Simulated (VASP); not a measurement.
**SnO2: single point with LDA**

Crystal: SnO2.

```
CELL_PARAMETERS angstrom
4.72127 0.00000 0.00000
0.00000 4.72425 0.00000
0.00000 0.00000 3.09432
ATOMIC_POSITIONS crystal
Sn 0.50000 0.50000 0.50000
Sn 0.00000 0.00000 0.00000
O 0.30557 0.30657 0.00000
O 0.80557 0.19343 0.50000
O 0.19443 0.80657 0.50000
O 0.69443 0.69343 0.00000
```

This cell differs from its parent crystal: strain +0.000 along x and y, -0.030 along z.

* Program: VASP 6.6.1
* Task: single point
* Functional: LDA
* Potentials or basis: VASP PAW LDA potentials, release 64 (Sn_d, O_h)
* Cutoff: 1340 eV
* k mesh: 6 × 6 × 8
* Occupations: gaussian, width 0.05 eV
* Spin: no spin polarisation

The pressure is 9.6 GPa and the largest force is 0.302 eV/Å. The band gap on the k mesh is 1.67 eV.

Forces in eV/Å, atoms in the order of the input:
```
Sn   0.000  0.000  0.000
Sn   0.000  0.000  0.000
O   -0.213 -0.213  0.000
O   -0.213  0.213  0.000
O    0.213 -0.213  0.000
O    0.213  0.213  0.000
```

Stress tensor (GPa, compression positive):
```
 6.13  0.00  0.00
 0.00  6.12  0.00
 0.00  0.00 16.50
```

Levels at points of the mesh, in eV from the valence-band top:
```
           k point  band 22  band 23  band 24  band 25  band 26  band 27  band 28  band 29  band 30  band 31
(0.00, 0.00, 0.00)    -1.17    -1.17    -0.88    -0.88     0.00     1.67     6.48     6.49     6.56    10.18
(0.50, 0.00, 0.00)    -2.09    -1.14    -1.14    -0.70    -0.70     4.74     4.74     7.24     7.24    10.98
(0.00, 0.50, 0.00)    -2.10    -1.14    -1.14    -0.71    -0.71     4.74     4.74     7.26     7.26    10.98
(0.50, 0.50, 0.00)    -2.09    -1.24    -1.24    -1.01    -1.01     5.21     5.21     7.71     7.71    10.93
(0.00, 0.00, 0.50)    -2.73    -1.80    -1.80    -1.34    -1.34     6.50     6.50     9.69     9.69    10.96
(0.50, 0.00, 0.50)    -1.83    -1.22    -1.22    -0.74    -0.74     6.75     6.75     8.00     8.00    11.35
(0.00, 0.50, 0.50)    -1.82    -1.23    -1.23    -0.74    -0.74     6.75     6.75     8.00     8.00    11.37
(0.50, 0.50, 0.50)    -2.56    -1.05    -1.05    -0.94    -0.94     5.03     5.03     8.79     8.79    11.30
```

Wall time 7.9 min on 1 thread of Intel(R) Xeon(R) Platinum 8488C (Sapphire Rapids) (shared host), peak memory 0.7 GiB.

Caveat: the cell differs from its parent crystal (strain +0.000 along x and y, -0.030 along z); the stress differs along the axes, from 6 to 17 GPa; spin-orbit coupling is left out, which moves the levels of the heavy elements.
